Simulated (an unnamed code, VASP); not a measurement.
**One calculation of SnSeS, two programs**

```
Sn Se S
1.0
     3.76020    0.00000    0.00000
    -1.88010    3.25643    0.00000
     0.00000    0.00000    6.36403
Sn Se S
1 1 1
Direct
  0.33333 0.66667 0.00765
  0.00000 0.00000 0.75771
  0.66667 0.33333 0.23464
```

Alike in both runs: task single point; functional LDA; k mesh 6 × 6 × 4; occupations gaussian, width 0.1 eV; no spin polarisation.

|  | VASP | unnamed code |
| --- | --- | --- |
| version | VASP 6.6.1 | unnamed code |
| potentials or method | VASP PAW LDA potentials, release 64 (Sn_d, Se, S), cutoff 500 eV | scalar-relativistic, plane waves, PAW |
| valence electrons in the cell | 26 | 36 |

```tsv
	VASP	unnamed code	unnamed code less VASP
gap on the k mesh at the Fermi level (eV)	0.86	0.84	-0.015
least direct gap on the mesh (eV)	1.21	1.18	-0.027
pressure (GPa)	-2.2	-2.3	-0.08
traceless stress, the component that is largest in VASP (GPa)	0.40	0.40	-0.002
rms of the force components (eV/Å)	0.030	0.039	+0.0085
```

LDA's correlation is that of Perdew and Zunger in VASP and of Perdew and Wang (1992) in the unnamed code. Atom by atom the forces differ by 0.011 eV/Å (rms over components). VASP's potentials hold 26 valence electrons a cell and the unnamed code's 36, so a difference there can come from the potentials and not from the codes.
